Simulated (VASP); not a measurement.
# NiRu (P4/mmm) in VASP: single point with PBE

Aim: the single point of NiRu with PBE.

All numbers are computed with VASP 6.6.1; they aren't measurements. Logs are shortened: lines on timing, memory, paths and dates and some standing lists are left out, and cuts for length are marked.

## 1. The cell of the first run

It takes space group P4/mmm (No. 123, tetragonal). Conventional cell: a = 2.597 Å, b = 2.597 Å, c = 3.677 Å, α = 90.00°, β = 90.00°, γ = 90.00°. Ni (site symmetry 4/mmm) has 4 Ni at 2.60 Å and 8 Ru at 2.60 Å within 3.4 Å. Within 3.4 Å of Ru (site symmetry 4/mmm) lie 4 Ru at 2.60 Å and 8 Ni at 2.60 Å.

## 2. Single point, PBE, collinear spin, antiferromagnetic start

Input file INCAR:

```
SYSTEM = NiRu
PREC = Accurate ; ENCUT = 520
EDIFF = 1E-7 ; ISMEAR = 0
SIGMA = 0.1 ; LREAL = .FALSE.
LASPH = .TRUE. ; NELM = 150
ALGO = Normal ; ISIF = 2
LWAVE = .FALSE. ; LCHARG = .FALSE.
ISPIN = 2 ; MAGMOM = 1 -1 0 0
LORBIT = 11 ; LMAXMIX = 4
GGA = PE ; NBANDS = 36
```

Input file KPOINTS:

```
Automatic mesh
0
G
  16 16 6
  0 0 0
```

Input file POSCAR:

```
NiRu
1.0
    2.5967929164      0.0000000000      0.0000000000
    0.0000000000      2.5967929164      0.0000000000
    0.0000000000      0.0000000000      7.3530210452
Ni Ru
2 2
Direct
    1.0000000000      0.0000000000      0.0000000000
    1.0000000000      0.0000000000      0.5000000000
    0.5000000000      0.5000000000      0.2500000000
    0.5000000000      0.5000000000      0.7500000000
```

Potentials or basis: VASP PAW PBE potentials, release 64 (Ni, Ru_pv).

Command:

```console
$ cat potpaw_PBE.64/Ni/POTCAR potpaw_PBE.64/Ru_pv/POTCAR > POTCAR
$ mpirun -np 1 vasp_std > vasp.out
```

OUTCAR:

```text
SYSTEM = NiRu
   PREC = Accurate
   ENCUT = 520
   EDIFF = 1E-7
   ISMEAR = 0
   LREAL = .FALSE.
   LASPH = .TRUE.
   NELM = 150
   ISIF = 2
   ISPIN = 2
   LORBIT = 11
   GGA = PE

 ion  position               nearest neighbor table
   1  0.000  0.000  0.000-   3 2.60   4 2.60   3 2.60   4 2.60   3 2.60   4 2.60   3 2.60   4 2.60

   2  0.000  0.000  0.500-   3 2.60   4 2.60   3 2.60   4 2.60   3 2.60   4 2.60   3 2.60   4 2.60

   3  0.500  0.500  0.250-   1 2.60   2 2.60   1 2.60   2 2.60   1 2.60   2 2.60   1 2.60   2 2.60
[... 9 lines left out ...]
 A1 = (   2.5967929164,   0.0000000000,   0.0000000000)
 A2 = (   0.0000000000,   2.5967929164,   0.0000000000)
 A3 = (   0.0000000000,   0.0000000000,   7.3530210452)

Analysis of symmetry for initial positions (statically):
=====================================================================
 Subroutine PRICEL returns following result:

  LATTYP: Found a simple tetragonal cell.
 ALAT       =     2.5967929164
 C/A-ratio  =     1.4157888753
[... 12 lines left out ...]
 Subroutine GETGRP returns: Found 16 space group operations
 (whereof 16 operations were pure point group operations)
 out of a pool of 16 trial point group operations.

The static configuration has the point symmetry D_4h.

Analysis of symmetry for dynamics (positions and initial velocities):
=====================================================================
 Subroutine PRICEL returns following result:

  LATTYP: Found a simple tetragonal cell.
 ALAT       =     2.5967929164
 C/A-ratio  =     1.4157888753
[... 12 lines left out ...]
 Subroutine GETGRP returns: Found 16 space group operations
 (whereof 16 operations were pure point group operations)
 out of a pool of 16 trial point group operations.

The dynamic configuration has the point symmetry D_4h.

Analysis of structural, dynamic, and magnetic symmetry:
=====================================================================
 Subroutine PRICEL returns following result:

  LATTYP: Found a simple tetragonal cell.
 ALAT       =     2.5967929164
 C/A-ratio  =     1.4157888753
[... 12 lines left out ...]
 Subroutine GETGRP returns: Found 16 space group operations
 (whereof 16 operations were pure point group operations)
 out of a pool of 16 trial point group operations.

The overall configuration has the point symmetry D_4h.

 Subroutine INISYM returns: Found 16 space group operations
 (whereof 16 operations are pure point group operations),
 and found     2 'primitive' translations

----------------------------------------------------------------------------------------

                                     Primitive cell

  volume of cell :      24.7919

  direct lattice vectors                    reciprocal lattice vectors
     2.596792916  0.000000000  0.000000000     0.385090391  0.000000000  0.000000000
     0.000000000  2.596792916  0.000000000     0.000000000  0.385090391  0.000000000
     0.000000000  0.000000000  3.676510523     0.000000000  0.000000000  0.271997046

  length of vectors
     2.596792916  2.596792916  3.676510523     0.385090391  0.385090391  0.271997046

  position of ions in fractional coordinates (direct lattice)
     0.000000000  0.000000000  0.000000000
     0.500000000  0.500000000  0.500000000

  ion indices of the primitive-cell ions
   primitive index   ion index
                 1           1
                 2           3

----------------------------------------------------------------------------------------

 KPOINTS: Automatic mesh

Automatic generation of k-mesh.
 Grid dimensions read from file:
 generate k-points for:   16   16    6

 Generating k-lattice:

  Cartesian coordinates                     Fractional coordinates (reciprocal lattice)
     0.024068149  0.000000000  0.000000000     0.062500000  0.000000000  0.000000000
     0.000000000  0.024068149  0.000000000     0.000000000  0.062500000  0.000000000
     0.000000000  0.000000000  0.022666420     0.000000000  0.000000000  0.166666667

  Length of vectors
     0.024068149  0.024068149  0.022666420

  Shift w.r.t. Gamma in fractional coordinates (k-lattice)
     0.000000000  0.000000000  0.000000000

 Subroutine IBZKPT returns following result:
 ===========================================

 Found    180 irreducible k-points:

 Following reciprocal coordinates:
            Coordinates               Weight
  0.000000  0.000000  0.000000      1.000000
  0.062500  0.000000  0.000000      4.000000
  0.125000  0.000000  0.000000      4.000000
  0.187500  0.000000  0.000000      4.000000
  0.250000  0.000000  0.000000      4.000000
  0.312500  0.000000  0.000000      4.000000
[... 16 lines left out ...]
  0.437500  0.125000  0.000000      8.000000
  0.500000  0.125000  0.000000      4.000000
 [... further k-points ...]
   k-points           NKPTS =    180   k-points in BZ     NKDIM =    180   number of bands    NBANDS=     36
   number of dos      NEDOS =    301   number of ions     NIONS =      4
   total plane-waves  NPLWV =  22400
   dimension x,y,z NGX =    20 NGY =   20 NGZ =   56
   dimension x,y,z NGXF=    40 NGYF=   40 NGZF=  112
   ions per type =               2   2
   NGX,Y,Z   is equivalent  to a cutoff of  12.80, 12.80, 12.66 a.u.
   NGXF,Y,Z  is equivalent  to a cutoff of  25.61, 25.61, 25.32 a.u.
 SYSTEM =  NiRu
   PREC   = accura    normal or accurate (medium, high low for compatibility)
   ISTART =      0    job   : 0-new  1-cont  2-samecut
   ICHARG =      2    charge: 1-file 2-atom 10-const
   ISPIN  =      2    spin polarized calculation?
   LNONCOLLINEAR =      F non collinear calculations
   LSORBIT =      F    spin-orbit coupling
   LASPH  =      T    aspherical Exc in radial PAW
   ENCUT  =  520.0 eV  38.22 Ry    6.18 a.u.   4.83  4.83 13.67*2*pi/ulx,y,z
   NELM   =    150;   NELMIN=  2; NELMDL= -5     # of ELM steps
   EDIFF  = 0.1E-06   stopping-criterion for ELM
   LREAL  =      F    real-space projection
   EDIFFG = 0.1E-05   stopping-criterion for IOM
   NSW    =      0    number of steps for IOM
   IBRION =     -1    ionic relax: 0-MD 1-quasi-New 2-CG
   NFREE  =      0    steps in history (QN), initial steepest desc. (CG)
   ISIF   =      2    stress and relaxation
   ISYM   =      2    0-nonsym 1-usesym 2-fastsym
   POTIM  = 0.5000    time-step for ionic-motion
   TEBEG  =    0.0;   TEEND  =   0.0 temperature during run
   PSTRESS=    0.0 pullay stress
   NELECT =      48.0000    total number of electrons
   NUPDOWN=      -1.0000    fix difference up-down
   EMIN   =  10.00;   EMAX   =-10.00  energy-range for DOS
   EFERMI =   0.00;   METHOD = LEGACY
   ISMEAR =     0;   SIGMA  =   0.10  broadening in eV -4-tet -1-fermi 0-gaus
   EFERMI_NEDOS =   21; number of points for ismear=-14 and -15
   IALGO  =     38    algorithm
   IMIX   =      4    mixing-type and parameters
     AMIX     =   0.40;   BMIX     =  1.00
     AMIX_MAG =   1.60;   BMIX_MAG =  1.00
  volume/ion in A,a.u.               =      12.40        83.65
  Fermi-wavevector in a.u.,A,eV,Ry     =   1.619478  3.060370 35.684129  2.622710
  Thomas-Fermi vector in A             =   2.713573
   LORBIT       =     11    0 simple, 1 ext, 2 COOP (PROOUT), +10 PAW based schemes
   GGA     = PE    functional components
   LHFCALC =     F    Hartree Fock is set to
   AEXX    =    0.0000 exact exchange contribution
   IVDW    =     0    specifies the selected vdW correction
   LEPSILON=     F    determine dielectric tensor
   LRPA    =     F    only Hartree local field effects (RPA)
 spin polarized calculation
 Gauss-broadening in eV      SIGMA  =   0.10
  energy-cutoff  :      520.00
  volume of cell :       49.58
 maximum number of plane-waves:      1359
 NGX is ok and might be reduce to    20

 number of electron      48.0000005 magnetization       0.0000000

 number of electron      48.0000005 magnetization      -0.0000000

 Free energy of the ion-electron system (eV)
  ---------------------------------------------------
  ext. energy  EPLUGINS =         0.00000000
  ---------------------------------------------------
  free energy    TOTEN  =       -28.78791056 eV

  energy without entropy =      -28.75887813  energy(sigma->0) =      -28.77339435

 E-fermi :  11.0808     XC(G=0): -13.6477

 val. band max:       11.0796166756   @ k =   0.0625   0.0625   0.3333
 cond. band min:      11.0809106855   @ k =   0.2500   0.0625   0.5000
 fundamental gap:      0.0012940099
 Fermi energy:        11.0807738534

 spin component 1

 k-point     1 :       0.0000    0.0000    0.0000
  band No.  band energies     occupation
      1     -31.8552      1.00000
      2     -31.8300      1.00000
      3     -31.4750      1.00000
      4     -31.4750      1.00000
      5     -31.4750      1.00000
      6     -31.4750      1.00000
[... 925 lines left out ...]
     35      22.5697      0.00000
     36      23.8177      0.00000

 [... further k-points ...]

 spin component 2

 k-point     1 :       0.0000    0.0000    0.0000
  band No.  band energies     occupation
      1     -31.8552      1.00000
      2     -31.8300      1.00000
      3     -31.4750      1.00000
      4     -31.4750      1.00000
      5     -31.4750      1.00000
      6     -31.4750      1.00000
[... 925 lines left out ...]
     35      22.5697      0.00000
     36      23.8177      0.00000

 [... further k-points ...]

------------------------ aborting loop because EDIFF is reached ----------------------------------------

  FORCE on cell =-STRESS in cart. coord.  units (eV):
  Direction    XX          YY          ZZ          XY          YZ          ZX
  --------------------------------------------------------------------------------------
  -------------------------------------------------------------------------------------
  Total       -0.0632217     -0.0632217     -0.0162151      0.0000000      0.0000000      0.0000000
  in kB       -2.0428506     -2.0428506     -0.5239507      0.0000000      0.0000000      0.0000000
  external PRESSURE =      -1.5365506 kB  Pullay stress =       0.0000000 kB

 VOLUME and BASIS-vectors are now :
 -----------------------------------------------------------------------------
  energy-cutoff  :      520.00
  volume of cell :       49.58
      direct lattice vectors                 reciprocal lattice vectors
     2.596792916  0.000000000  0.000000000     0.385090391  0.000000000  0.000000000
     0.000000000  2.596792916  0.000000000     0.000000000  0.385090391  0.000000000
     0.000000000  0.000000000  7.353021045     0.000000000  0.000000000  0.135998523

 POSITION                                       TOTAL-FORCE (eV/Angst)
 -----------------------------------------------------------------------------------
      0.00000      0.00000      0.00000        -0.000000      0.000000     -0.000000
      0.00000      0.00000      3.67651        -0.000000      0.000000     -0.000000
      1.29840      1.29840      1.83826         0.000000      0.000000      0.000000
      1.29840      1.29840      5.51477         0.000000      0.000000      0.000000
 -----------------------------------------------------------------------------------
    total drift:                               -0.000000     -0.000000      0.000000

  FREE ENERGIE OF THE ION-ELECTRON SYSTEM (eV)
  ---------------------------------------------------
  free  energy   TOTEN  =       -28.7879105611 eV

  energy  without entropy=      -28.7588781331  energy(sigma->0) =      -28.77339435

 total charge

# of ion       s       p       d       tot
------------------------------------------
    1        0.495   0.530   8.318   9.343
    2        0.495   0.530   8.318   9.343
    3        0.397   6.272   5.960  12.628
    4        0.397   6.272   5.960  12.628
--------------------------------------------------
tot          1.783  13.603  28.556  43.942

 magnetization (x)

# of ion       s       p       d       tot
------------------------------------------
    1       -0.000  -0.000   0.000   0.000
    2        0.000   0.000  -0.000  -0.000
    3        0.000   0.000   0.000   0.000
    4        0.000   0.000   0.000   0.000
--------------------------------------------------
tot          0.000   0.000   0.000   0.000
```

Wall time 15 min (1 thread of Oxide Virtual Turin-like, shared host); peak memory 0.48 GiB.

Results:

* Free energy: -28.7879 eV
* Pressure: -0.2 GPa
* Band gap on the k mesh: zero (filled and empty bands overlap)
* Net moment: 0.00 μB per cell
* Valence electrons inside the program's atomic spheres: Ni 9.34; Ru 12.63

Caveat: the moments typed at the start vanished in this run.
